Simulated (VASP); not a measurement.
# Cu (I4/mmm) in VASP: further runs

Cu is run at these levels: r2SCAN; tasks: single point.

Program: VASP 6.6.1. These are calculated values, not measurements. Logs are shortened: lines on timing, memory, paths and dates and some standing lists are left out, and cuts for length are marked.

## Step 1: The cell of the first run

Symmetry: I4/mmm, No. 139, tetragonal system. Conventional cell: a = 2.886 Å, b = 2.886 Å, c = 2.752 Å, α = 90.00°, β = 90.00°, γ = 90.00°. Cu (site symmetry 4/mmm) has 14 Cu at 2.46 to 2.89 Å within 3.2 Å.

## Step 2: Single point, r2SCAN

The input, POSCAR:

```
Cu
1.0
   -1.4427933200      1.4427933200      1.3760814500
    1.4427933200     -1.4427933200      1.3760814500
    1.4427933200      1.4427933200     -1.3760814500
Cu
1
Direct
    0.0000000000      0.0000000000      0.0000000000
```

The input, INCAR.step1:

```
  PREC = Accurate
  ENCUT = 520
  ISMEAR = -1
  SIGMA = 0.02
  LREAL = False
  LASPH = True
  NELM = 60
  NBANDS = 12
  GGA = PE
  ALGO = Normal
  EDIFF = 1E-4
  LWAVE = True
  LCHARG = False
```

The input, INCAR.step2:

```
  PREC = Accurate
  ENCUT = 520
  EDIFF = 1E-6
  ISMEAR = -1
  SIGMA = 0.02
  LREAL = False
  LASPH = True
  NELM = 60
  ALGO = Normal
  ISIF = 2
  LWAVE = False
  LCHARG = False
  METAGGA = R2SCAN
  LMIXTAU = True
  NBANDS = 12
  ISTART = 1
```

The input, KPOINTS:

```
regular mesh
0
Gamma
  20 20 20
```

Potentials or basis: VASP PAW PBE potentials, release 64 (Cu).

The run is started by

```
cat potpaw_PBE.64/Cu/POTCAR > POTCAR
cp INCAR.step1 INCAR
mpirun -np 1 vasp_std > vasp.out
cp INCAR.step2 INCAR
mpirun -np 1 vasp_std > vasp.out
```

OUTCAR:

```text
PREC = Accurate
   ENCUT = 520
   EDIFF = 1E-6
   ISMEAR = -1
   LREAL = False
   LASPH = True
   NELM = 60
   ISIF = 2
   METAGGA = R2SCAN
   ISTART = 1

 ion  position               nearest neighbor table
   1  0.000  0.000  0.000-

  LATTYP: Found a body centered tetragonal cell.
 ALAT       =     2.8855866400
 C/A-ratio  =     0.9537620052

  Lattice vectors:

 A1 = (  -1.4427933200,   1.4427933200,   1.3760814500)
 A2 = (   1.4427933200,  -1.4427933200,   1.3760814500)
 A3 = (   1.4427933200,   1.4427933200,  -1.3760814500)

Analysis of symmetry for initial positions (statically):
=====================================================================
 Subroutine PRICEL returns:
 Original cell was already a primitive cell.

 Routine SETGRP: Setting up the symmetry group for a
 body centered tetragonal supercell.

 Subroutine GETGRP returns: Found 16 space group operations
 (whereof 16 operations were pure point group operations)
 out of a pool of 16 trial point group operations.

The static configuration has the point symmetry D_4h.

Analysis of symmetry for dynamics (positions and initial velocities):
=====================================================================
 Subroutine PRICEL returns:
 Original cell was already a primitive cell.

 Routine SETGRP: Setting up the symmetry group for a
 body centered tetragonal supercell.

 Subroutine GETGRP returns: Found 16 space group operations
 (whereof 16 operations were pure point group operations)
 out of a pool of 16 trial point group operations.

The dynamic configuration has the point symmetry D_4h.

 Subroutine INISYM returns: Found 16 space group operations
 (whereof 16 operations are pure point group operations),
 and found     1 'primitive' translations

----------------------------------------------------------------------------------------

                                     Primitive cell

  volume of cell :      11.4581

  direct lattice vectors                    reciprocal lattice vectors
    -1.442793320  1.442793320  1.376081450     0.000000000  0.346549983  0.363350585
     1.442793320 -1.442793320  1.376081450     0.346549983  0.000000000  0.363350585
     1.442793320  1.442793320 -1.376081450     0.346549983  0.346549983  0.000000000

  length of vectors
     2.461078074  2.461078074  2.461078074     0.502116060  0.502116060  0.490095685

  position of ions in fractional coordinates (direct lattice)
     0.000000000  0.000000000  0.000000000

  ion indices of the primitive-cell ions
   primitive index   ion index
                 1           1

----------------------------------------------------------------------------------------

 KPOINTS: regular mesh

Automatic generation of k-mesh.
 Grid dimensions read from file:
 generate k-points for:   20   20   20

 Generating k-lattice:

  Cartesian coordinates                     Fractional coordinates (reciprocal lattice)
     0.000000000  0.017327499  0.018167529     0.050000000 -0.000000000  0.000000000
     0.017327499  0.000000000  0.018167529    -0.000000000  0.050000000  0.000000000
     0.017327499  0.017327499  0.000000000     0.000000000  0.000000000  0.050000000

  Length of vectors
     0.025105803  0.025105803  0.024504784

  Shift w.r.t. Gamma in fractional coordinates (k-lattice)
     0.000000000  0.000000000  0.000000000

 Subroutine IBZKPT returns following result:
 ===========================================

 Found    641 irreducible k-points:

 Following reciprocal coordinates:
            Coordinates               Weight
  0.000000  0.000000  0.000000      1.000000
  0.050000 -0.000000  0.000000      8.000000
  0.100000 -0.000000  0.000000      8.000000
  0.150000 -0.000000  0.000000      8.000000
  0.200000 -0.000000  0.000000      8.000000
  0.250000 -0.000000  0.000000      8.000000
[... 16 lines left out ...]
 -0.400000  0.050000 -0.000000     16.000000
 -0.350000  0.050000  0.000000     16.000000
 [... further k-points ...]
   k-points           NKPTS =    641   k-points in BZ     NKDIM =    641   number of bands    NBANDS=     12
   number of dos      NEDOS =    301   number of ions     NIONS =      1
   total plane-waves  NPLWV =   5832
   dimension x,y,z NGX =    18 NGY =   18 NGZ =   18
   dimension x,y,z NGXF=    36 NGYF=   36 NGZF=   36
   ions per type =               1
   NGX,Y,Z   is equivalent  to a cutoff of  12.16, 12.16, 12.16 a.u.
   NGXF,Y,Z  is equivalent  to a cutoff of  24.32, 24.32, 24.32 a.u.
 SYSTEM =  unknown system
   PREC   = accura    normal or accurate (medium, high low for compatibility)
   ISTART =      1    job   : 0-new  1-cont  2-samecut
   ICHARG =      0    charge: 1-file 2-atom 10-const
   ISPIN  =      1    spin polarized calculation?
   LNONCOLLINEAR =      F non collinear calculations
   LSORBIT =      F    spin-orbit coupling
   LASPH  =      T    aspherical Exc in radial PAW
   ENCUT  =  520.0 eV  38.22 Ry    6.18 a.u.   4.58  4.58  4.58*2*pi/ulx,y,z
   NELM   =     60;   NELMIN=  2; NELMDL=  0     # of ELM steps
   EDIFF  = 0.1E-05   stopping-criterion for ELM
   LREAL  =      F    real-space projection
   EDIFFG = 0.1E-04   stopping-criterion for IOM
   NSW    =      0    number of steps for IOM
   IBRION =     -1    ionic relax: 0-MD 1-quasi-New 2-CG
   NFREE  =      0    steps in history (QN), initial steepest desc. (CG)
   ISIF   =      2    stress and relaxation
   ISYM   =      2    0-nonsym 1-usesym 2-fastsym
   POTIM  = 0.5000    time-step for ionic-motion
   TEBEG  =    0.0;   TEEND  =   0.0 temperature during run
   PSTRESS=    0.0 pullay stress
   NELECT =      11.0000    total number of electrons
   NUPDOWN=      -1.0000    fix difference up-down
   EMIN   =  10.00;   EMAX   =-10.00  energy-range for DOS
   EFERMI =   0.00;   METHOD = LEGACY
   ISMEAR =    -1;   SIGMA  =   0.02  broadening in eV -4-tet -1-fermi 0-gaus
   EFERMI_NEDOS =   21; number of points for ismear=-14 and -15
   IALGO  =     38    algorithm
   IMIX   =      4    mixing-type and parameters
     AMIX     =   0.40;   BMIX     =  1.00
     AMIX_MAG =   1.60;   BMIX_MAG =  1.00
  volume/ion in A,a.u.               =      11.46        77.32
  Fermi-wavevector in a.u.,A,eV,Ry     =   1.614984  3.051878 35.486359  2.608174
  Thomas-Fermi vector in A             =   2.709805
   LORBIT       =      0    0 simple, 1 ext, 2 COOP (PROOUT), +10 PAW based schemes
   METAGGA = R2SCAN    functional components
   LHFCALC =     F    Hartree Fock is set to
   AEXX    =    0.0000 exact exchange contribution
   IVDW    =     0    specifies the selected vdW correction
   LEPSILON=     F    determine dielectric tensor
   LRPA    =     F    only Hartree local field effects (RPA)
 non-spin polarized calculation
  energy-cutoff  :      520.00
  volume of cell :       11.46
 maximum number of plane-waves:       327
   NGX =  9   NGY =  9   NGZ =  9

 number of electron      10.9999998 magnetization

 Free energy of the ion-electron system (eV)
  ---------------------------------------------------
  ext. energy  EPLUGINS =         0.00000000
  ---------------------------------------------------
  free energy    TOTEN  =       -10.78851946 eV

  energy without entropy =      -10.78778811  energy(sigma->0) =      -10.78815378

 E-fermi :   7.7712     XC(G=0): -13.9543

 val. band max:        7.7664559280   @ k =   0.5000   0.3000   0.0500
 cond. band min:       7.7746824997   @ k =   0.2000   0.1500   0.1500
 fundamental gap:      0.0082265717
 Fermi energy:         7.7712084108

 k-point     1 :       0.0000    0.0000    0.0000
  band No.  band energies     occupation
      1      -2.1316      2.00000
      2       4.3357      2.00000
      3       4.5292      2.00000
      4       4.5294      2.00000
      5       5.3997      2.00000
      6       5.6035      2.00000
      7      33.6236      0.00000
      8      33.6237      0.00000
      9      34.9405      0.00000
     10      37.9199      0.00000
     11      38.0968      0.00000
     12      38.0969      0.00000

 k-point     2 :       0.0500   -0.0000    0.0000
  band No.  band energies     occupation
      1      -2.0273      2.00000
      2       4.3433      2.00000
      3       4.5267      2.00000
      4       4.5406      2.00000
      5       5.3998      2.00000
      6       5.5881      2.00000
      7      32.9822      0.00000
      8      33.3421      0.00000
      9      34.1375      0.00000
     10      36.5843      0.00000
     11      36.9155      0.00000
     12      37.3615      0.00000

 k-point     3 :       0.1000   -0.0000    0.0000
  band No.  band energies     occupation
      1      -1.7174      2.00000
      2       4.3238      2.00000
      3       4.5147      2.00000
      4       4.6166      2.00000
      5       5.3990      2.00000
      6       5.5525      2.00000
      7      30.8889      0.00000
      8      32.6926      0.00000
      9      32.7479      0.00000
     10      34.8472      0.00000
     11      35.9029      0.00000
     12      37.0879      0.00000
[... 286 lines left out ...]
 k-point    23 :      -0.4000    0.0500   -0.0000
  band No.  band energies     occupation
      1       2.1088      2.00000
      2       3.7402      2.00000
      3       5.0237      2.00000
      4       5.4851      2.00000
      5       5.6854      2.00000
      6       6.1911      2.00000
      7      16.3821      0.00000
      8      25.5436      0.00000
      9      26.9842      0.00000
     10      30.9519      0.00000
     11      34.1376      0.00000
     12      42.9447      0.00000

 k-point    24 :      -0.3500    0.0500    0.0000
  band No.  band energies     occupation
      1       1.5512      2.00000
      2       3.8394      2.00000
      3       4.5601      2.00000
      4       5.4513      2.00000
      5       5.5935      2.00000
      6       5.8433      2.00000
      7      18.7423      0.00000
      8      26.1668      0.00000
      9      27.8313      0.00000
     10      31.2871      0.00000
     11      34.4062      0.00000
     12      41.4171      0.00000

 [... further k-points ...]

------------------------ aborting loop because EDIFF is reached ----------------------------------------

  FORCE on cell =-STRESS in cart. coord.  units (eV):
  Direction    XX          YY          ZZ          XY          YZ          ZX
  --------------------------------------------------------------------------------------
  -------------------------------------------------------------------------------------
  Total        0.0786657      0.0786657      0.0468961      0.0000000      0.0000000      0.0000000
  in kB       10.9997709     10.9997709      6.5574467      0.0000000      0.0000000      0.0000000
  external PRESSURE =       9.5189962 kB  Pullay stress =       0.0000000 kB

 VOLUME and BASIS-vectors are now :
 -----------------------------------------------------------------------------
  energy-cutoff  :      520.00
  volume of cell :       11.46
      direct lattice vectors                 reciprocal lattice vectors
    -1.442793320  1.442793320  1.376081450     0.000000000  0.346549983  0.363350585
     1.442793320 -1.442793320  1.376081450     0.346549983  0.000000000  0.363350585
     1.442793320  1.442793320 -1.376081450     0.346549983  0.346549983  0.000000000

 POSITION                                       TOTAL-FORCE (eV/Angst)
 -----------------------------------------------------------------------------------
      0.00000      0.00000      0.00000        -0.000000      0.000000      0.000000
 -----------------------------------------------------------------------------------
    total drift:                                0.000000      0.000000     -0.000000

  FREE ENERGIE OF THE ION-ELECTRON SYSTEM (eV)
  ---------------------------------------------------
  free  energy   TOTEN  =       -10.7885194588 eV

  energy  without entropy=      -10.7877881091  energy(sigma->0) =      -10.78815378
```

Run time: 4.3 min. Hardware: 1 thread of Intel Xeon Platinum 8259CL at 2.50GHz (Skylake/Cascade Lake), shared host; peak memory 0.19 GiB.

Results:

| Quantity | Value |
| --- | --- |
| Free energy | -10.7885 eV |
| Pressure | 1.0 GPa |
| Band gap on the k mesh | zero (an odd number of electrons rules out a gap without spin polarisation) |

Caveat: the PAW data sets were made with another functional, which shifts forces and pressure a little.

(Continued in part 2 of 2.)

The gap in the log of VASP goes by the Fermi energy; the results here count the filled bands.